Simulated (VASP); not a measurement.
# CsAuBr3 (Pm-3m) in VASP: single point with LDA

Aim: the single point of CsAuBr3 with LDA.

All numbers are computed with VASP 6.6.1; they aren't measurements. Logs are shortened: lines on timing, memory, paths and dates and some standing lists are left out, and cuts for length are marked.

### Step 1. The cell of the first run

The structure is cubic, space group Pm-3m (No. 221). Conventional cell: a = 5.473 Å, b = 5.473 Å, c = 5.473 Å, α = 90.00°, β = 90.00°, γ = 90.00°. Cs (site symmetry m-3m) has 12 Br at 3.87 Å and 8 Au at 4.74 Å within 5.1 Å. Au (site symmetry m-3m) has 6 Br at 2.74 Å within 3.6 Å. Within 3.6 Å of Br (site symmetry 4/mmm) lie 2 Au at 2.74 Å.

### Step 2. Single point, LDA

The input, INCAR:

```
ALGO = Normal
EDIFF = 1E-6
ENCUT = 500
GGA_COMPAT = False
ISIF = 2
ISMEAR = -1
LASPH = True
LCHARG = False
LREAL = False
LWAVE = False
NBANDS = 28
NELM = 120
PREC = Accurate
SIGMA = 0.05
```

The input, KPOINTS:

```
k-points
0
Gamma
  4 4 4
```

The input, POSCAR:

```
CsAuBr3
1.0
    5.4725400000      0.0000000000      0.0000000000
    0.0000000000      5.4725400000      0.0000000000
    0.0000000000      0.0000000000      5.4725400000
Cs Au Br
1 1 3
Direct
    0.5000000000      0.5000000000      0.5000000000
    0.0000000000      0.0000000000      0.0000000000
    0.0000000000      0.0000000000      0.5000000000
    0.5000000000      0.0000000000      0.0000000000
    0.0000000000      0.5000000000      0.0000000000
```

Potentials or basis: VASP PAW LDA potentials, release 64 (Cs_sv, Au, Br).

Run with:

```bash
$ cat potpaw_LDA.64/Cs_sv/POTCAR potpaw_LDA.64/Au/POTCAR potpaw_LDA.64/Br/POTCAR > POTCAR
$ mpirun -np 1 vasp_std > vasp.out
```

OUTCAR:

```text
EDIFF = 1E-6
   ENCUT = 500
   ISIF = 2
   ISMEAR = -1
   LASPH = True
   LREAL = False
   NELM = 120
   PREC = Accurate

 ion  position               nearest neighbor table
   1  0.500  0.500  0.500-
   2  0.000  0.000  0.000-   3 2.74   4 2.74   5 2.74   3 2.74   5 2.74   4 2.74
   3  0.000  0.000  0.500-   2 2.74   2 2.74
   4  0.500  0.000  0.000-   2 2.74   2 2.74
   5  0.000  0.500  0.000-   2 2.74   2 2.74

  LATTYP: Found a simple cubic cell.
 ALAT       =     5.4725400000

  Lattice vectors:

 A1 = (   5.4725400000,   0.0000000000,   0.0000000000)
 A2 = (   0.0000000000,   5.4725400000,   0.0000000000)
 A3 = (   0.0000000000,   0.0000000000,   5.4725400000)

Analysis of symmetry for initial positions (statically):
=====================================================================
 Subroutine PRICEL returns:
 Original cell was already a primitive cell.

 Routine SETGRP: Setting up the symmetry group for a
 simple cubic supercell.

 Subroutine GETGRP returns: Found 48 space group operations
 (whereof 48 operations were pure point group operations)
 out of a pool of 48 trial point group operations.

The static configuration has the point symmetry O_h .

Analysis of symmetry for dynamics (positions and initial velocities):
=====================================================================
 Subroutine PRICEL returns:
 Original cell was already a primitive cell.

 Routine SETGRP: Setting up the symmetry group for a
 simple cubic supercell.

 Subroutine GETGRP returns: Found 48 space group operations
 (whereof 48 operations were pure point group operations)
 out of a pool of 48 trial point group operations.

The dynamic configuration has the point symmetry O_h .

 Subroutine INISYM returns: Found 48 space group operations
 (whereof 48 operations are pure point group operations),
 and found     1 'primitive' translations

----------------------------------------------------------------------------------------

                                     Primitive cell

  volume of cell :     163.8954

  direct lattice vectors                    reciprocal lattice vectors
     5.472540000  0.000000000  0.000000000     0.182730505  0.000000000  0.000000000
     0.000000000  5.472540000  0.000000000     0.000000000  0.182730505  0.000000000
     0.000000000  0.000000000  5.472540000     0.000000000  0.000000000  0.182730505

  length of vectors
[... 73 lines left out ...]
   EDIFF  = 0.1E-05   stopping-criterion for ELM
   LREAL  =      F    real-space projection
   EDIFFG = 0.1E-04   stopping-criterion for IOM
   NSW    =      0    number of steps for IOM
   IBRION =     -1    ionic relax: 0-MD 1-quasi-New 2-CG
   NFREE  =      0    steps in history (QN), initial steepest desc. (CG)
   ISIF   =      2    stress and relaxation
   ISYM   =      2    0-nonsym 1-usesym 2-fastsym
   POTIM  = 0.5000    time-step for ionic-motion
   TEBEG  =    0.0;   TEEND  =   0.0 temperature during run
   PSTRESS=    0.0 pullay stress
   NELECT =      41.0000    total number of electrons
   NUPDOWN=      -1.0000    fix difference up-down
   EMIN   =  10.00;   EMAX   =-10.00  energy-range for DOS
   EFERMI =   0.00;   METHOD = LEGACY
   ISMEAR =    -1;   SIGMA  =   0.05  broadening in eV -4-tet -1-fermi 0-gaus
   EFERMI_NEDOS =   21; number of points for ismear=-14 and -15
   IALGO  =     38    algorithm
   IMIX   =      4    mixing-type and parameters
     AMIX     =   0.40;   BMIX     =  1.00
     AMIX_MAG =   1.60;   BMIX_MAG =  1.00
  volume/ion in A,a.u.               =      32.78       221.20
  Fermi-wavevector in a.u.,A,eV,Ry     =   1.031527  1.949303 14.477245  1.064047
  Thomas-Fermi vector in A             =   2.165679
   LORBIT       =      0    0 simple, 1 ext, 2 COOP (PROOUT), +10 PAW based schemes
   GGA     = CA    functional components
   LHFCALC =     F    Hartree Fock is set to
   AEXX    =    0.0000 exact exchange contribution
   IVDW    =     0    specifies the selected vdW correction
   LEPSILON=     F    determine dielectric tensor
   LRPA    =     F    only Hartree local field effects (RPA)
 non-spin polarized calculation
  energy-cutoff  :      500.00
  volume of cell :      163.90
 maximum number of plane-waves:      4224
 NGX is ok and might be reduce to    40

 number of electron      41.0000004 magnetization

 Free energy of the ion-electron system (eV)
  ---------------------------------------------------
  ext. energy  EPLUGINS =         0.00000000
  ---------------------------------------------------
  free energy    TOTEN  =       -15.89760628 eV

  energy without entropy =      -15.88630208  energy(sigma->0) =      -15.89195418

 E-fermi :   1.0231     XC(G=0):  -8.8822

 val. band max:        0.8884080664   @ k =   0.0000   0.0000   0.0000
 cond. band min:       1.0999811163   @ k =   0.5000   0.2500   0.0000
 fundamental gap:      0.2115730499
 Fermi energy:         1.0230930657

 k-point     1 :       0.0000    0.0000    0.0000
  band No.  band energies     occupation
      1     -19.0606      2.00000
      2     -13.3667      2.00000
      3     -12.8228      2.00000
      4     -12.8228      2.00000
      5      -5.9401      2.00000
      6      -5.9401      2.00000
[... 299 lines left out ...]
     27       8.3494      0.00000
     28       8.3494      0.00000

------------------------ aborting loop because EDIFF is reached ----------------------------------------

  FORCE on cell =-STRESS in cart. coord.  units (eV):
  Direction    XX          YY          ZZ          XY          YZ          ZX
  --------------------------------------------------------------------------------------
  -------------------------------------------------------------------------------------
  Total       -3.8125149     -3.8125149     -3.8125149      0.0000000      0.0000000     -0.0000000
  in kB      -37.2696485    -37.2696485    -37.2696485      0.0000000      0.0000000     -0.0000000
  external PRESSURE =     -37.2696485 kB  Pullay stress =       0.0000000 kB

 VOLUME and BASIS-vectors are now :
 -----------------------------------------------------------------------------
  energy-cutoff  :      500.00
  volume of cell :      163.90
      direct lattice vectors                 reciprocal lattice vectors
     5.472540000  0.000000000  0.000000000     0.182730505  0.000000000  0.000000000
     0.000000000  5.472540000  0.000000000     0.000000000  0.182730505  0.000000000
     0.000000000  0.000000000  5.472540000     0.000000000  0.000000000  0.182730505

 POSITION                                       TOTAL-FORCE (eV/Angst)
 -----------------------------------------------------------------------------------
      2.73627      2.73627      2.73627         0.000000      0.000000      0.000000
      0.00000      0.00000      0.00000         0.000000      0.000000      0.000000
      0.00000      0.00000      2.73627         0.000000      0.000000      0.000000
      2.73627      0.00000      0.00000         0.000000      0.000000      0.000000
      0.00000      2.73627      0.00000         0.000000      0.000000      0.000000
 -----------------------------------------------------------------------------------
    total drift:                                0.000000      0.000000     -0.000000

  FREE ENERGIE OF THE ION-ELECTRON SYSTEM (eV)
  ---------------------------------------------------
  free  energy   TOTEN  =       -15.8976062776 eV

  energy  without entropy=      -15.8863020834  energy(sigma->0) =      -15.89195418
```

OSZICAR:

```text
N       E                     dE             d eps       ncg     rms          rms(c)
DAV:   1     0.267782691698E+03    0.26778E+03   -0.17118E+04   560   0.119E+03
DAV:   2     0.405550193007E+01   -0.26373E+03   -0.25611E+03   728   0.228E+02
DAV:   3    -0.167814426732E+02   -0.20837E+02   -0.20624E+02   652   0.694E+01
DAV:   4    -0.170834967341E+02   -0.30205E+00   -0.30178E+00   680   0.931E+00
DAV:   5    -0.170873523006E+02   -0.38556E-02   -0.38553E-02   656   0.100E+00    0.989E+00
DAV:   6    -0.159345871702E+02    0.11528E+01   -0.44185E+00   636   0.152E+01    0.790E+00
DAV:   7    -0.159228357817E+02    0.11751E-01   -0.50464E-01   624   0.361E+00    0.417E+00
DAV:   8    -0.158993055202E+02    0.23530E-01   -0.61282E-02   672   0.132E+00    0.765E-01
DAV:   9    -0.158976107838E+02    0.16947E-02   -0.50798E-03   708   0.664E-01    0.217E-01
DAV:  10    -0.158976217818E+02   -0.10998E-04   -0.14763E-03   620   0.185E-01    0.537E-02
DAV:  11    -0.158976079804E+02    0.13801E-04   -0.10698E-04   628   0.733E-02    0.295E-02
DAV:  12    -0.158976068495E+02    0.11309E-05   -0.17299E-05   640   0.246E-02    0.952E-03
DAV:  13    -0.158976062776E+02    0.57188E-06   -0.27693E-06   564   0.144E-02
   1 F= -.15897606E+02 E0= -.15891954E+02  d E =-.113042E-01
```

stdout:

```text
POSCAR found type information on POSCAR CsAuBr
 POSCAR found :  3 types and       5 ions
 scaLAPACK will be used
 LDA part: xc-table for (Slater(with rela. corr.)+CA(PZ))
 , standard interpolation
 POSCAR, INCAR and KPOINTS ok, starting setup
 FFT: planning ... GRIDC
 FFT: planning ... GRID_SOFT
 FFT: planning ... GRID
 WAVECAR not read
 entering main loop
```

It took 24 s on 1 thread of Intel Xeon (Emerald Rapids), shared host; peak memory 0.22 GiB.

Results:

```
Free energy            : -15.8976 eV
Pressure               : -3.7 GPa
Band gap on the k mesh : zero (an odd number of electrons rules out a gap without spin polarisation)
```

Caveat: the cell stands under tension; spin-orbit coupling is left out, which moves the levels of the heavy elements; an odd number of electrons without spin polarisation forces a metal; a magnetic or distorted state may lie lower.

The gap in the log of VASP goes by the Fermi energy; the results here count the filled bands.